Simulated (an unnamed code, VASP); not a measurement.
## One calculation of AlIn2N3, two programs

```
CELL_PARAMETERS angstrom
4.94070 -2.84337 0.00000
4.94070 2.84337 0.00000
0.00000 0.00000 5.28167
ATOMIC_POSITIONS crystal
Al 0.33943 0.66057 0.98908
Al 0.66057 0.33943 0.48908
In 0.98583 0.33725 0.98710
In 0.66275 0.01417 0.98710
In 0.01417 0.66275 0.48710
In 0.33725 0.98583 0.48710
N 0.97218 0.33115 0.38589
N 0.66885 0.02782 0.38589
N 0.02782 0.66885 0.88589
N 0.33115 0.97218 0.88589
N 0.36941 0.63059 0.33693
N 0.63059 0.36941 0.83693
```

Alike in both runs: task single point; functional PBEsol; k mesh 6 × 6 × 6; occupations gaussian, width 0.02 eV; no spin polarisation.

```csv
,VASP,unnamed code
version,VASP 6.6.1,unnamed code
potentials or method,"VASP PAW PBE potentials, release 64 (Al, In_d, N)","scalar-relativistic, plane waves, PAW"
plane-wave cutoff (eV),520,420
valence electrons in the cell,88,88
```

```csv
,VASP,unnamed code,unnamed code less VASP
gap on the k mesh at the Fermi level (eV),1.32,1.32,0.000
least direct gap on the mesh (eV),1.32,1.32,0.000
pressure (GPa),17.6,17.4,-0.17
"traceless stress, the component that is largest in VASP (GPa)",-0.43,-0.44,-0.002
rms of the force components (eV/Å),0.007,0.001,-0.0057
```

VASP's potentials were made for PBE, not for PBEsol. Atom by atom the forces differ by 0.007 eV/Å (rms over components).

How long it took:

|  | VASP | unnamed code |
| --- | --- | --- |
| wall time | not given | 36 s |
| run on | 1 core | 2 threads |
| processor | AMD EPYC (Zen 3) | Intel Xeon Platinum 8488C (Sapphire Rapids) |
| launch command | `mpirun -np 1 vasp_std > vasp.out` | `dft run input.yaml --threads 2 --pin off --max-ram 5120MiB --backend cpu --events-out ev --progress --plain --runs-dir out` |

Each run was timed once on a shared host, so it is rough. A time includes anything else that the run computed. The unnamed code was a development build.
